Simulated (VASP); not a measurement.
# MgO (Fm-3m) in VASP: G0W0 quasiparticle levels with PBE

Aim: the G0W0 quasiparticle levels of MgO with PBE.

Everything below comes from runs of VASP 6.6.1. Logs are shortened: lines on timing, memory, paths and dates and some standing lists are left out, and cuts for length are marked.

**1. The cell of the first run**

It takes space group Fm-3m (No. 225, cubic). Conventional cell: a = 4.204 Å, b = 4.204 Å, c = 4.204 Å, α = 90.00°, β = 90.00°, γ = 90.00°. Within 2.8 Å of Mg (site symmetry m-3m) lie 6 O at 2.10 Å. Within 2.8 Å of O (site symmetry m-3m) lie 6 Mg at 2.10 Å.

**2. G0W0 quasiparticle levels, PBE**

POSCAR

```
MgO
1.0
    0.0000000000      2.1021674155      2.1021674155
    2.1021674155      0.0000000000      2.1021674155
    2.1021674155      2.1021674155      0.0000000000
Mg O
1 1
Direct
    0.0000000000      0.0000000000      0.0000000000
    0.5000000000      0.5000000000      0.5000000000
```

INCAR.step1

```
PREC     = Accurate       # precision mode
ENCUT    = 500            # plane-wave cutoff, eV
EDIFF    = 1E-8           # SCF threshold, eV
ISMEAR   = 0              # smearing method
SIGMA    = 0.01           # smearing width, eV
LREAL    = F              # projectors in reciprocal space
LASPH    = T              # aspherical terms in the spheres
NELM     = 80             # most SCF steps
ALGO     = Normal         # electronic algorithm
LWAVE    = T              # write WAVECAR
LCHARG   = F              # write CHGCAR
GGA      = PE             # functional
```

INCAR.step2

```
PREC     = Accurate       # precision mode
ENCUT    = 500            # plane-wave cutoff, eV
EDIFF    = 1E-8           # SCF threshold, eV
ISMEAR   = 0              # smearing method
SIGMA    = 0.01           # smearing width, eV
LREAL    = F              # projectors in reciprocal space
LASPH    = T              # aspherical terms in the spheres
NELM     = 1              # most SCF steps
ALGO     = Exact          # electronic algorithm
LWAVE    = T              # write WAVECAR
LCHARG   = F              # write CHGCAR
GGA      = PE             # functional
NBANDS   = 46             # bands
LOPTICS  = T              # frequency-dependent dielectric function
ISTART   = 1
```

INCAR.step3

```
PREC     = Accurate       # precision mode
ENCUT    = 500            # plane-wave cutoff, eV
EDIFF    = 1E-8           # SCF threshold, eV
ISMEAR   = 0              # smearing method
SIGMA    = 0.01           # smearing width, eV
LREAL    = F              # projectors in reciprocal space
LASPH    = T              # aspherical terms in the spheres
ALGO     = EVGW0          # electronic algorithm
LWAVE    = F              # write WAVECAR
LCHARG   = F              # write CHGCAR
GGA      = PE             # functional
NELMGW   = 1            
NBANDS   = 46             # bands
ENCUTGW  = 100.0          # cutoff of the response function
NOMEGA   = 96             # frequency points
PRECFOCK = Fast         
ISTART   = 1            
NBANDSGW = 12           
OMEGAMAX = 20
```

KPOINTS

```
regular mesh
0
Gamma
  8 8 8
```

Potentials or basis: VASP PAW PBE potentials, release 64 (Mg_GW, O_GW).

Launch:

```console
$ cat potpaw_PBE.64/Mg_GW/POTCAR potpaw_PBE.64/O_GW/POTCAR > POTCAR
$ cp INCAR.step1 INCAR
$ mpirun -np 1 vasp_std > vasp.out
$ cp INCAR.step2 INCAR
$ mpirun -np 1 vasp_std > vasp.out
$ cp INCAR.step3 INCAR
$ mpirun -np 1 vasp_std > vasp.out
```

OUTCAR:

```text
PREC = Accurate
   ENCUT = 500
   EDIFF = 1E-8
   ISMEAR = 0
   LREAL = F
   LASPH = T
   GGA = PE
   NELMGW = 1
   ENCUTGW = 100.0
   PRECFOCK = Fast
   ISTART = 1

 ion  position               nearest neighbor table
   1  0.000  0.000  0.000-   2 2.10   2 2.10   2 2.10   2 2.10   2 2.10   2 2.10
   2  0.500  0.500  0.500-   1 2.10   1 2.10   1 2.10   1 2.10   1 2.10   1 2.10

  LATTYP: Found a face centered cubic cell.
 ALAT       =     4.2043348310

  Lattice vectors:

 A1 = (   0.0000000000,   2.1021674155,   2.1021674155)
 A2 = (   2.1021674155,   0.0000000000,   2.1021674155)
 A3 = (   2.1021674155,   2.1021674155,   0.0000000000)

Analysis of symmetry for initial positions (statically):
=====================================================================
 Subroutine PRICEL returns:
 Original cell was already a primitive cell.

 Routine SETGRP: Setting up the symmetry group for a
 face centered cubic supercell.

 Subroutine GETGRP returns: Found 48 space group operations
 (whereof 48 operations were pure point group operations)
 out of a pool of 48 trial point group operations.

The static configuration has the point symmetry O_h .

Analysis of symmetry for dynamics (positions and initial velocities):
=====================================================================
 Subroutine PRICEL returns:
 Original cell was already a primitive cell.

 Routine SETGRP: Setting up the symmetry group for a
 face centered cubic supercell.

 Subroutine GETGRP returns: Found 48 space group operations
 (whereof 48 operations were pure point group operations)
 out of a pool of 48 trial point group operations.

The dynamic configuration has the point symmetry O_h .

 Subroutine INISYM returns: Found 48 space group operations
 (whereof 48 operations are pure point group operations),
 and found     1 'primitive' translations

----------------------------------------------------------------------------------------

                                     Primitive cell

  volume of cell :      18.5794

  direct lattice vectors                    reciprocal lattice vectors
     0.000000000  2.102167415  2.102167415    -0.237849753  0.237849753  0.237849753
     2.102167415  0.000000000  2.102167415     0.237849753 -0.237849753  0.237849753
     2.102167415  2.102167415  0.000000000     0.237849753  0.237849753 -0.237849753

  length of vectors
     2.972913669  2.972913669  2.972913669     0.411967856  0.411967856  0.411967856

  position of ions in fractional coordinates (direct lattice)
     0.000000000  0.000000000  0.000000000
     0.500000000  0.500000000  0.500000000

  ion indices of the primitive-cell ions
   primitive index   ion index
                 1           1
                 2           2

----------------------------------------------------------------------------------------

 KPOINTS: regular mesh

Automatic generation of k-mesh.
 Grid dimensions read from file:
 generate k-points for:    8    8    8

 Generating k-lattice:

  Cartesian coordinates                     Fractional coordinates (reciprocal lattice)
    -0.029731219  0.029731219  0.029731219     0.125000000  0.000000000  0.000000000
     0.029731219 -0.029731219  0.029731219     0.000000000  0.125000000  0.000000000
     0.029731219  0.029731219 -0.029731219     0.000000000  0.000000000  0.125000000

  Length of vectors
     0.051495982  0.051495982  0.051495982

  Shift w.r.t. Gamma in fractional coordinates (k-lattice)
     0.000000000  0.000000000  0.000000000

 Subroutine IBZKPT returns following result:
 ===========================================

 Found     29 irreducible k-points:

 Following reciprocal coordinates:
            Coordinates               Weight
  0.000000  0.000000  0.000000      1.000000
  0.125000  0.000000  0.000000      8.000000
  0.250000  0.000000  0.000000      8.000000
  0.375000  0.000000  0.000000      8.000000
  0.500000  0.000000  0.000000      4.000000
  0.125000  0.125000  0.000000      6.000000
[... 16 lines left out ...]
  0.500000  0.250000  0.125000     48.000000
 -0.375000  0.250000  0.125000     24.000000
 [... further k-points ...]
   k-points           NKPTS =     29   k-points in BZ     NKDIM =    512   number of bands    NBANDS=     46
   number of dos      NEDOS =    301   number of ions     NIONS =      2
   total plane-waves  NPLWV =  13824
   dimension x,y,z NGX =    24 NGY =   24 NGZ =   24
   dimension x,y,z NGXF=    48 NGYF=   48 NGZF=   48
   ions per type =               1   1
   NGX,Y,Z   is equivalent  to a cutoff of  13.42, 13.42, 13.42 a.u.
   NGXF,Y,Z  is equivalent  to a cutoff of  26.84, 26.84, 26.84 a.u.
 SYSTEM =  unknown system
   PREC   = accura    normal or accurate (medium, high low for compatibility)
   ISTART =      1    job   : 0-new  1-cont  2-samecut
   ICHARG =      0    charge: 1-file 2-atom 10-const
   ISPIN  =      1    spin polarized calculation?
   LNONCOLLINEAR =      F non collinear calculations
   LSORBIT =      F    spin-orbit coupling
   LASPH  =      T    aspherical Exc in radial PAW
   ENCUT  =  500.0 eV  36.75 Ry    6.06 a.u.   5.42  5.42  5.42*2*pi/ulx,y,z
   NELM   =     60;   NELMIN=  2; NELMDL=  0     # of ELM steps
   EDIFF  = 0.1E-07   stopping-criterion for ELM
   LREAL  =      F    real-space projection
   EDIFFG = 0.1E-06   stopping-criterion for IOM
   NSW    =      0    number of steps for IOM
   IBRION =     -1    ionic relax: 0-MD 1-quasi-New 2-CG
   NFREE  =      0    steps in history (QN), initial steepest desc. (CG)
   ISIF   =      0    stress and relaxation
   ISYM   =      3    0-nonsym 1-usesym 2-fastsym
   POTIM  = 0.5000    time-step for ionic-motion
   TEBEG  =    0.0;   TEEND  =   0.0 temperature during run
   PSTRESS=    0.0 pullay stress
   NELECT =       8.0000    total number of electrons
   NUPDOWN=      -1.0000    fix difference up-down
   EMIN   =  10.00;   EMAX   =-10.00  energy-range for DOS
   EFERMI =   0.00;   METHOD = LEGACY
   ISMEAR =     0;   SIGMA  =   0.01  broadening in eV -4-tet -1-fermi 0-gaus
   EFERMI_NEDOS =   21; number of points for ismear=-14 and -15
   IALGO  =     38    algorithm
   IMIX   =      4    mixing-type and parameters
     AMIX     =   0.40;   BMIX     =  1.00
     AMIX_MAG =   1.60;   BMIX_MAG =  1.00
  volume/ion in A,a.u.               =       9.29        62.69
  Fermi-wavevector in a.u.,A,eV,Ry     =   1.236216  2.336109 20.792816  1.528229
  Thomas-Fermi vector in A             =   2.370833
   LORBIT       =      0    0 simple, 1 ext, 2 COOP (PROOUT), +10 PAW based schemes
   GGA     = PE    functional components
   LHFCALC =     T    Hartree Fock is set to
   PRECFOCK=fast      Normal, Fast or Accurate (Low or Medium for compatibility)
   ENCUT4O =  -1.0   cutoff for four orbital integrals eV
   NKREDX  =     1    reduce k-point grid by
   NKREDY  =     1    reduce k-point grid by
   NKREDZ  =     1    reduce k-point grid by
   AEXX    =    1.0000 exact exchange contribution
   HFSCREEN=    0.0000 screening length (either q_TF or 0.3 A-1)
   HFSCREENC=   0.0000 screening length for correlation (either q_TF or 0.3 A-1)
   ENCUTFOCK=  -1.0 apply spherical cutoff to Coloumb kernel
   IVDW    =     0    specifies the selected vdW correction
   LEPSILON=     F    determine dielectric tensor
   LRPA    =     F    only Hartree local field effects (RPA)
   LRPAFORCE           =     F    calculate RPA forces
   ENCUTGW             = 100.0    cutoff for response function in eV
   ENCUTGWSOFT         =  80.0    soft cutoff for Coulomb kernel in GW response function in eV
   ENCUTLF             =  -1.0    cutoff for local field effects
   NELMGW              =     1    number of iterations in solving QP/BSE equation
   NELMHF              =     1    number of iterations in the inner HF iteration
   NKREDLFX            =     1    NKREDLFY  =   1   NKREDLFZ  =   1
 non-spin polarized calculation
 Gauss-broadening in eV      SIGMA  =   0.01
  energy-cutoff  :      500.00
  volume of cell :       18.58
 maximum number of plane-waves:       489
 NGX is ok and might be reduce to    24
   NGX = 11   NGY = 11   NGZ = 11
 maximum number of plane-waves:        51
 NGX is ok and might be reduce to    14

 QP shifts <psi_nk| G(iteration)W_0 |psi_nk>: iteration 1
 for sc-GW calculations column KS-energies equals QP-energies in previous step
 and V_xc(KS)=  KS-energies - (<T + V_ion + V_H > + <T+V_H+V_ion>^1  + <V_x>^1)

 k-point   1 :       0.0000    0.0000    0.0000
  band No.  KS-energies  QP-energies   sigma(KS)   V_xc(KS)     V^pw_x(r,r')   Z            occupation Imag(sigma)

      1     -14.0735     -16.0863     -21.0586     -18.1205     -29.9078       0.6851       2.0000       1.0378
      2       3.2233       2.1119     -21.1448     -19.7386     -25.2264       0.7903       2.0000       0.0515
      3       3.2233       2.1119     -21.1448     -19.7386     -25.2264       0.7903       2.0000       0.0515
      4       3.2233       2.1119     -21.1448     -19.7386     -25.2264       0.7903       2.0000       0.0515
      5       8.0033       9.2479     -10.7396     -12.2125      -7.4977       0.8450       0.0000      -0.0380
      6      19.0620      20.3938      -7.4619      -9.0659      -3.0977       0.8303       0.0000      -0.0705
      7      19.0620      20.3938      -7.4619      -9.0659      -3.0977       0.8303       0.0000      -0.0705
      8      19.0620      20.3938      -7.4619      -9.0659      -3.0977       0.8303       0.0000      -0.0705
      9      22.9937      23.4305      -7.3631      -7.9373      -1.6847       0.7607       0.0000      -0.3967
     10      24.7750      26.4488      -7.8446      -9.8788      -3.2649       0.8228       0.0000      -0.1339
     11      24.7750      26.4488      -7.8446      -9.8788      -3.2649       0.8228       0.0000      -0.1339
     12      27.3733      28.9199      -7.5317      -9.4963      -1.8751       0.7872       0.0000      -0.4286

 k-point   2 :       0.1250    0.0000    0.0000
  band No.  KS-energies  QP-energies   sigma(KS)   V_xc(KS)     V^pw_x(r,r')   Z            occupation Imag(sigma)
[... 353 lines left out ...]
      1     -12.6251     -14.7284     -22.5511     -19.6572     -31.2181       0.7268       2.0000       0.9316
      2      -0.7988      -2.5147     -17.4929     -15.2539     -21.7767       0.7664       2.0000       0.0805
      3       1.2771      -0.1940     -19.1255     -17.2407     -23.2508       0.7805       2.0000       0.0611
      4       2.2294       0.9220     -20.2543     -18.5870     -24.4267       0.7841       2.0000       0.0556
      5      12.9360      14.3897     -10.0053     -11.7563      -6.1574       0.8302       0.0000      -0.0502
      6      15.4777      17.4483     -12.0928     -14.5571      -7.9138       0.7997       0.0000      -0.0671
      7      16.7592      18.3540      -8.0250      -9.9395      -3.8230       0.8330       0.0000      -0.0572
      8      20.1410      21.7826      -8.4623     -10.4990      -3.7674       0.8060       0.0000      -0.1043
      9      23.8020      25.1149      -8.0334      -9.6653      -2.8572       0.8046       0.0000      -0.3091
     10      25.3442      26.7627      -8.4030     -10.1936      -2.9070       0.7922       0.0000      -0.3934
     11      29.4098      30.7764      -7.1378      -8.7828      -1.6338       0.8307       0.0000      -0.6703
     12      32.0542      34.1534      -8.8357     -11.2985      -3.4432       0.8524       0.0000      -0.7682

 [... further k-points ...]
```

It took 9.1 min on 1 thread of Intel Xeon Platinum 8375C at 2.90GHz (Ice Lake), shared host; peak memory 0.49 GiB.

Results:

```
Quasiparticle gap                                   : 7.14 eV
Least direct quasiparticle gap                      : 7.14 eV
Band gap of the starting levels on the mesh         : 4.78 eV
Least direct gap of the starting levels on the mesh : 4.78 eV
```

Caveat: bands, screening cutoff and mesh are small and nothing is extrapolated, so the quasiparticle values aren't converged.
